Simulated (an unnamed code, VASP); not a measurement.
One calculation of Bi, two programs

```
CELL_PARAMETERS angstrom
4.53900 0.02270 0.02270
-2.24985 3.91954 0.00831
0.05915 0.05915 11.82900
ATOMIC_POSITIONS crystal
Bi 0.33333 0.66667 0.25000
Bi 0.66667 0.33333 0.75000
```

Change from the starting cell: equal xy, yz and zx shear strains of +1 %, PAW files.

Alike in both runs: task electric field gradients; functional PBEsol; k mesh 9 × 9 × 3; occupations fermi-dirac, width 0.08 eV; no spin polarisation.

|  | VASP | unnamed code |
| --- | --- | --- |
| version | VASP 6.6.1 | unnamed code |
| potentials or method | VASP PAW PBE potentials, release 64 (Bi_d) | PAW with the unnamed code's default frozen-core files, scalar-relativistic |
| plane-wave cutoff (eV) | 520 | 420 |
| valence electrons in the cell | 30 | 30 |

The unnamed code gave:

```
pressure (GPa)                                                : -3.4
traceless stress, the component that is largest in VASP (GPa) : 3.08
size of Vzz on the site where it differs most (V/Å²)          : 225.1
```

Question: What did VASP give for the same quantities?

Answer: Pressure (GPa): -3.5; traceless stress, the component that is largest in VASP (GPa): 3.08; size of Vzz on the site where it differs most (V/Å²): 225.6.

VASP's potentials were made for PBE, not for PBEsol.

Spin-orbit coupling is off throughout.

Time and hardware:

|  | VASP | unnamed code |
| --- | --- | --- |
| wall time | not given | 18 s |
| run on | 1 core | 1 thread |
| processor | Intel Xeon 8259CL | Intel Xeon Platinum 8488C (Sapphire Rapids) |
| launch command | `mpirun -np 1 vasp_std > vasp.out` | `dft run input.yaml --threads 1 --pin off --max-ram 3072MiB --backend cpu --events-out ev --progress --plain --runs-dir out` |

Each time is that of a single run on a shared host, so it is rough. A run may also have computed things that aren't shown. The unnamed code was a development build. These times show the scale of the cost.
